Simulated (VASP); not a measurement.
# PtSO (P3m1) in VASP: a series of runs

PtSO is run at these levels: PBE; tasks: single point, relaxation of cell and atoms.

Everything below comes from runs of VASP 6.6.1. Logs are shortened: lines on timing, memory, paths and dates and some standing lists are left out, and cuts for length are marked.

### Step 1. The cell of the first run

Symmetry: P3m1, No. 156, trigonal system. The conventional cell has a = 3.377 Å, b = 3.377 Å, c = 4.883 Å, α = 90.00°, β = 90.00°, γ = 120.00°. Within 2.9 Å of Pt (site symmetry 3m) lie 3 O at 2.19 Å and 3 S at 2.29 Å. S (site symmetry 3m) has 3 Pt at 2.29 Å and 3 O at 2.93 Å within 3.0 Å. Within 3.0 Å of O (site symmetry 3m) lie 3 Pt at 2.19 Å and 3 S at 2.93 Å.

### Step 2. Single point, PBE

Contents of INCAR:

```
SYSTEM = PtSO
PREC     = Accurate       ! precision mode
ENCUT    = 600            ! plane-wave cutoff, eV
EDIFF    = 1E-6           ! SCF threshold, eV
ISMEAR   = 0              ! smearing method
SIGMA    = 0.02           ! smearing width, eV
LREAL    = .False.        ! projectors in reciprocal space
LASPH    = .True.         ! aspherical terms in the spheres
NELM     = 120            ! most SCF steps
ALGO     = Normal         ! electronic algorithm
ISIF     = 2              ! what is computed and relaxed
LWAVE    = .False.        ! write WAVECAR
LCHARG   = .False.        ! write CHGCAR
GGA      = PE             ! functional
NBANDS   = 18             ! bands
GGA_COMPAT= .False.
```

Contents of KPOINTS:

```
regular mesh
0
Gamma
  9 9 6
  0 0 0
```

Contents of POSCAR:

```
PtSO
1.0
    3.3771834377      0.0000000000      0.0000000000
   -1.6885917188      2.9247266503      0.0000000000
    0.0000000000      0.0000000000      4.8832542598
Pt S O
1 1 1
Direct
    0.3333333333      0.6666666667     -0.0140045520
    0.6666666667      0.3333333333      0.2314019565
    0.0000000000      0.0000000000      0.7826025955
```

Potentials or basis: VASP PAW PBE potentials, release 64 (Pt, S, O).

Run with:

```
$ cat potpaw_PBE.64/Pt/POTCAR potpaw_PBE.64/S/POTCAR potpaw_PBE.64/O/POTCAR > POTCAR
$ mpirun -np 1 vasp_std > vasp.out
```

OUTCAR:

```text
SYSTEM = PtSO
   PREC = Accurate
   ENCUT = 600
   EDIFF = 1E-6
   ISMEAR = 0
   LREAL = .False.
   LASPH = .True.
   NELM = 120
   ISIF = 2
   GGA = PE

 ion  position               nearest neighbor table
   1  0.333  0.667  0.986-   3 2.19   3 2.19   3 2.19   2 2.29   2 2.29   2 2.29
   2  0.667  0.333  0.231-   1 2.29   1 2.29   1 2.29
   3  0.000  0.000  0.783-   1 2.19   1 2.19   1 2.19

  LATTYP: Found a hexagonal cell.
 ALAT       =     3.3771834377
 C/A-ratio  =     1.4459546986

  Lattice vectors:

 A1 = (   3.3771834377,   0.0000000000,   0.0000000000)
 A2 = (  -1.6885917188,   2.9247266503,   0.0000000000)
 A3 = (   0.0000000000,   0.0000000000,   4.8832542598)

Analysis of symmetry for initial positions (statically):
=====================================================================
 Subroutine PRICEL returns:
 Original cell was already a primitive cell.

 Routine SETGRP: Setting up the symmetry group for a
 hexagonal supercell.

 Subroutine GETGRP returns: Found  6 space group operations
 (whereof  6 operations were pure point group operations)
 out of a pool of 24 trial point group operations.

The static configuration has the point symmetry C_3v.

Analysis of symmetry for dynamics (positions and initial velocities):
=====================================================================
 Subroutine PRICEL returns:
 Original cell was already a primitive cell.

 Routine SETGRP: Setting up the symmetry group for a
 hexagonal supercell.

 Subroutine GETGRP returns: Found  6 space group operations
 (whereof  6 operations were pure point group operations)
 out of a pool of 24 trial point group operations.

The dynamic configuration has the point symmetry C_3v.

 Subroutine INISYM returns: Found  6 space group operations
 (whereof  6 operations are pure point group operations),
 and found     1 'primitive' translations

----------------------------------------------------------------------------------------

                                     Primitive cell

  volume of cell :      48.2336

  direct lattice vectors                    reciprocal lattice vectors
     3.377183438  0.000000000  0.000000000     0.296104733  0.170956147  0.000000000
    -1.688591719  2.924726650  0.000000000     0.000000000  0.341912295  0.000000000
     0.000000000  0.000000000  4.883254260     0.000000000  0.000000000  0.204781473

  length of vectors
     3.377183438  3.377183438  4.883254260     0.341912295  0.341912295  0.204781473

  position of ions in fractional coordinates (direct lattice)
     0.333333333  0.666666667  0.985995448
     0.666666667  0.333333333  0.231401957
     0.000000000  0.000000000  0.782602596

  ion indices of the primitive-cell ions
   primitive index   ion index
                 1           1
                 2           2
                 3           3

----------------------------------------------------------------------------------------

 KPOINTS: regular mesh

Automatic generation of k-mesh.
 Grid dimensions read from file:
 generate k-points for:    9    9    6

 Generating k-lattice:

  Cartesian coordinates                     Fractional coordinates (reciprocal lattice)
     0.032900526  0.018995127  0.000000000     0.111111111  0.000000000  0.000000000
     0.000000000  0.037990255  0.000000000     0.000000000  0.111111111  0.000000000
     0.000000000  0.000000000  0.034130245     0.000000000  0.000000000  0.166666667

  Length of vectors
     0.037990255  0.037990255  0.034130245

  Shift w.r.t. Gamma in fractional coordinates (k-lattice)
     0.000000000  0.000000000  0.000000000

 Subroutine IBZKPT returns following result:
 ===========================================

 Found     62 irreducible k-points:

 Following reciprocal coordinates:
            Coordinates               Weight
  0.000000  0.000000  0.000000      1.000000
  0.111111  0.000000  0.000000      6.000000
  0.222222  0.000000  0.000000      6.000000
  0.333333  0.000000  0.000000      6.000000
  0.444444  0.000000  0.000000      6.000000
  0.111111  0.111111  0.000000      6.000000
[... 16 lines left out ...]
  0.222222  0.111111  0.166667     12.000000
 -0.111111  0.333333  0.166667     12.000000
 [... further k-points ...]
   k-points           NKPTS =     62   k-points in BZ     NKDIM =     62   number of bands    NBANDS=     18
   number of dos      NEDOS =    301   number of ions     NIONS =      3
   total plane-waves  NPLWV =  31360
   dimension x,y,z NGX =    28 NGY =   28 NGZ =   40
   dimension x,y,z NGXF=    56 NGYF=   56 NGZF=   80
   ions per type =               1   1   1
   NGX,Y,Z   is equivalent  to a cutoff of  13.78, 13.78, 13.62 a.u.
   NGXF,Y,Z  is equivalent  to a cutoff of  27.57, 27.57, 27.24 a.u.
 SYSTEM =  PtSO
   PREC   = accura    normal or accurate (medium, high low for compatibility)
   ISTART =      0    job   : 0-new  1-cont  2-samecut
   ICHARG =      2    charge: 1-file 2-atom 10-const
   ISPIN  =      1    spin polarized calculation?
   LNONCOLLINEAR =      F non collinear calculations
   LSORBIT =      F    spin-orbit coupling
   LASPH  =      T    aspherical Exc in radial PAW
   ENCUT  =  600.0 eV  44.10 Ry    6.64 a.u.   6.75  6.75  9.75*2*pi/ulx,y,z
   NELM   =    120;   NELMIN=  2; NELMDL= -5     # of ELM steps
   EDIFF  = 0.1E-05   stopping-criterion for ELM
   LREAL  =      F    real-space projection
   EDIFFG = 0.1E-04   stopping-criterion for IOM
   NSW    =      0    number of steps for IOM
   IBRION =     -1    ionic relax: 0-MD 1-quasi-New 2-CG
   NFREE  =      0    steps in history (QN), initial steepest desc. (CG)
   ISIF   =      2    stress and relaxation
   ISYM   =      2    0-nonsym 1-usesym 2-fastsym
   POTIM  = 0.5000    time-step for ionic-motion
   TEBEG  =    0.0;   TEEND  =   0.0 temperature during run
   PSTRESS=    0.0 pullay stress
   NELECT =      22.0000    total number of electrons
   NUPDOWN=      -1.0000    fix difference up-down
   EMIN   =  10.00;   EMAX   =-10.00  energy-range for DOS
   EFERMI =   0.00;   METHOD = LEGACY
   ISMEAR =     0;   SIGMA  =   0.02  broadening in eV -4-tet -1-fermi 0-gaus
   EFERMI_NEDOS =   21; number of points for ismear=-14 and -15
   IALGO  =     38    algorithm
   IMIX   =      4    mixing-type and parameters
     AMIX     =   0.40;   BMIX     =  1.00
     AMIX_MAG =   1.60;   BMIX_MAG =  1.00
  volume/ion in A,a.u.               =      16.08       108.50
  Fermi-wavevector in a.u.,A,eV,Ry     =   1.260180  2.381395 21.606787  1.588054
  Thomas-Fermi vector in A             =   2.393703
   LORBIT       =      0    0 simple, 1 ext, 2 COOP (PROOUT), +10 PAW based schemes
   GGA     = PE    functional components
   LHFCALC =     F    Hartree Fock is set to
   AEXX    =    0.0000 exact exchange contribution
   IVDW    =     0    specifies the selected vdW correction
   LEPSILON=     F    determine dielectric tensor
   LRPA    =     F    only Hartree local field effects (RPA)
 non-spin polarized calculation
 Gauss-broadening in eV      SIGMA  =   0.02
  energy-cutoff  :      600.00
  volume of cell :       48.23
 maximum number of plane-waves:      1627
 NGX is ok and might be reduce to    28
   NGX = 13   NGY = 13   NGZ = 19

 number of electron      21.9999996 magnetization

 Free energy of the ion-electron system (eV)
  ---------------------------------------------------
  ext. energy  EPLUGINS =         0.00000000
  ---------------------------------------------------
  free energy    TOTEN  =       -16.28119263 eV

  energy without entropy =      -16.28119263  energy(sigma->0) =      -16.28119263

 E-fermi :   5.0479     XC(G=0): -10.4521

 val. band max:        4.8944831058   @ k =   0.1111   0.1111   0.5000
 cond. band min:       5.8229521182   @ k =   0.3333   0.3333   0.0000
 fundamental gap:      0.9284690124
 Fermi energy:         5.0479250099

 k-point     1 :       0.0000    0.0000    0.0000
  band No.  band energies     occupation
      1     -12.6872      2.00000
      2      -8.8534      2.00000
      3      -1.3710      2.00000
      4      -1.3710      2.00000
      5      -1.2786      2.00000
      6       1.8664      2.00000
[... 10 lines left out ...]
     17      15.4258      0.00000
     18      18.4202      0.00000

 k-point     2 :       0.1111    0.0000    0.0000
  band No.  band energies     occupation
      1     -12.6156      2.00000
      2      -8.8412      2.00000
      3      -1.3610      2.00000
      4      -1.2562      2.00000
      5      -1.0220      2.00000
      6       1.4994      2.00000
[... 10 lines left out ...]
     17      15.8786      0.00000
     18      17.4246      0.00000

 k-point     3 :       0.2222    0.0000    0.0000
  band No.  band energies     occupation
      1     -12.4450      2.00000
      2      -8.7648      2.00000
      3      -1.1796      2.00000
      4      -0.9728      2.00000
      5      -0.5550      2.00000
      6       0.6327      2.00000
[... 10 lines left out ...]
     17      16.0627      0.00000
     18      16.9896      0.00000

 k-point     4 :       0.3333    0.0000    0.0000
  band No.  band energies     occupation
      1     -12.2759      2.00000
      2      -8.5757      2.00000
      3      -1.3537      2.00000
      4      -0.7099      2.00000
      5      -0.2873      2.00000
      6       0.6230      2.00000
[... 375 lines left out ...]
      4      -1.0486      2.00000
      5      -0.5262      2.00000
      6       0.9929      2.00000
[... 10 lines left out ...]
     17      15.8342      0.00000
     18      17.0095      0.00000

 k-point    23 :       0.2222    0.1111    0.1667
  band No.  band energies     occupation
      1     -12.3192      2.00000
      2      -8.6702      2.00000
      3      -1.1747      2.00000
      4      -0.7172      2.00000
      5      -0.2961      2.00000
      6       0.4468      2.00000
[... 10 lines left out ...]
     17      15.6346      0.00000
     18      16.7960      0.00000

 k-point    24 :      -0.1111    0.3333    0.1667
  band No.  band energies     occupation
      1     -12.3219      2.00000
      2      -8.6568      2.00000
      3      -1.2364      2.00000
      4      -0.7853      2.00000
      5      -0.3215      2.00000
      6       0.4589      2.00000
[... 10 lines left out ...]
     17      15.6211      0.00000
     18      16.9730      0.00000

 [... further k-points ...]
[... 5 lines left out ...]
  --------------------------------------------------------------------------------------
  -------------------------------------------------------------------------------------
  Total       -0.0846075     -0.0846075     -0.0697013     -0.0000000      0.0000000      0.0000000
  in kB       -2.8104125     -2.8104125     -2.3152732     -0.0000000      0.0000000      0.0000000
  external PRESSURE =      -2.6453661 kB  Pullay stress =       0.0000000 kB

 VOLUME and BASIS-vectors are now :
 -----------------------------------------------------------------------------
  energy-cutoff  :      600.00
  volume of cell :       48.23
      direct lattice vectors                 reciprocal lattice vectors
     3.377183438  0.000000000  0.000000000     0.296104733  0.170956147  0.000000000
    -1.688591719  2.924726650  0.000000000     0.000000000  0.341912295  0.000000000
     0.000000000  0.000000000  4.883254260     0.000000000  0.000000000  0.204781473

 POSITION                                       TOTAL-FORCE (eV/Angst)
 -----------------------------------------------------------------------------------
     -0.00000      1.94982      4.81487         0.000000      0.000000      0.035280
      1.68859      0.97491      1.12999         0.000000     -0.000000     -0.026235
      0.00000      0.00000      3.82165        -0.000000      0.000000     -0.009045
 -----------------------------------------------------------------------------------
    total drift:                               -0.000000      0.000000      0.000276

  FREE ENERGIE OF THE ION-ELECTRON SYSTEM (eV)
  ---------------------------------------------------
  free  energy   TOTEN  =       -16.2811926269 eV

  energy  without entropy=      -16.2811926269  energy(sigma->0) =      -16.28119263
```

It took 72 s on 1 thread of Intel Xeon (Emerald Rapids), shared host; peak memory 0.23 GiB.

What came out:

| Quantity | Value |
| --- | --- |
| Free energy | -16.2812 eV |
| Pressure | -0.3 GPa |
| Largest force | 0.035 eV/Å |
| Band gap on the k mesh | 0.93 eV (least direct gap 1.50 eV) |

Forces in eV/Å, atoms in the order of the input:
```
Pt   0.000  0.000  0.035
S    0.000  0.000 -0.026
O    0.000  0.000 -0.009
```

Caveat: spin-orbit coupling is left out, which moves the levels of the heavy elements.

### Step 3. Relaxation of cell and atoms, PBE

This run uses another cell than the first one, of 14.49 Å³/atom.

Contents of INCAR:

```
PREC = Accurate ; ENCUT = 600
EDIFF = 1E-7 ; ISMEAR = 0
SIGMA = 0.1 ; LREAL = False
LASPH = True ; NELM = 120
ALGO = Normal ; ISIF = 3
LWAVE = False ; LCHARG = False
GGA = PE ; IBRION = 2
NSW = 100 ; EDIFFG = -0.05
GGA_COMPAT = False ; NELMIN = 4
```

Contents of KPOINTS:

```
regular mesh
0
Gamma
  9 9 4
```

Contents of POSCAR:

```
PtSO
1.0
    3.2418094861      0.0000000000      0.0000000000
   -1.6209047430      2.8074893691      0.0000000000
    0.0000000000      0.0000000000      4.7770181828
Pt S O
1 1 1
Direct
    0.3333333333      0.6666666667      0.0080690000
    0.6666666667      0.3333333333      0.2302610000
    0.0000000000      0.0000000000      0.7616700000
```

Potentials or basis: VASP PAW PBE potentials, release 64 (Pt, S, O).

Run with:

```
$ cat potpaw_PBE.64/Pt/POTCAR potpaw_PBE.64/S/POTCAR potpaw_PBE.64/O/POTCAR > POTCAR
$ mpirun -np 1 vasp_std > vasp.out
```

Run time: 6.7 min. Hardware: 1 thread of Intel Xeon 8481C, shared host; peak memory 0.22 GiB.

Results (log left out):

| Quantity | Value |
| --- | --- |
| Free energy | -16.2762 eV |
| Relaxed volume | 15.58 Å³/atom |
| Relaxed cell | a = 3.377 Å, b = 3.377 Å, c = 4.734 Å, α = 90.00°, β = 90.00°, γ = 120.00° |
| Space group after relaxing (to 0.1 Å) | P3m1 (No. 156) |
| Energy gained by relaxing | 209.5 meV/atom |
| Ionic steps | 11 |
| Pressure after relaxing | 0.1 GPa |
| Largest force after relaxing | 0.016 eV/Å |
| Band gap on the k mesh | 0.86 eV (least direct gap 1.49 eV) |

Forces on the atoms (eV/Å):
```
Pt   0.000  0.000  0.003
S    0.000  0.000 -0.016
O    0.000  0.000  0.013
```

Stress tensor (GPa, compression positive):
```
0.00 0.00 0.00
0.00 0.00 0.00
0.00 0.00 0.22
```

Step by step:
| step | energy change (eV) | largest force (eV/Å) | pressure (GPa) | volume (Å³) |
| --- | --- | --- | --- | --- |
| 1 | 0.0000 | 5.3893 | 21.54 | 43.48 |
| 2 | 1.0686 | 3.9012 | -21.79 | 56.87 |
| 3 | -0.5834 | 0.7720 | -3.94 | 47.55 |
| 4 | -0.5887 | 0.7909 | -2.57 | 47.23 |
| 5 | -0.5891 | 0.7980 | -2.04 | 47.11 |
| 6 | -0.6176 | 0.1965 | 1.58 | 46.15 |
| 7 | -0.6179 | 0.1971 | 1.22 | 46.23 |
| 8 | -0.6265 | 0.1939 | -0.10 | 46.68 |
| 9 | -0.6273 | 0.1915 | -0.64 | 46.87 |
| 10 | -0.6273 | 0.1641 | 0.82 | 46.64 |
| 11 | -0.6284 | 0.0165 | 0.07 | 46.75 |

Final structure:
```
Pt S O
1.0
     3.37707    0.00000    0.00000
    -1.68854    2.92463    0.00000
     0.00000    0.00000    4.73373
Pt S O
1 1 1
Direct
  0.33333 0.66667 0.98581
  0.66667 0.33333 0.23874
  0.00000 0.00000 0.77545
```

Levels at points of the mesh, in eV from the valence-band top:
```csv
k point,band 8,band 9,band 10,band 11,band 12,band 13,band 14,band 15
"(0.00, 0.00, 0.00)",-1.20,-1.20,-0.88,-0.38,2.94,2.94,4.43,6.99
"(0.00, 0.00, 0.50)",-2.50,-1.34,-1.34,-0.47,3.22,3.22,7.00,7.39
```

Caveat: spin-orbit coupling is left out, which moves the levels of the heavy elements.
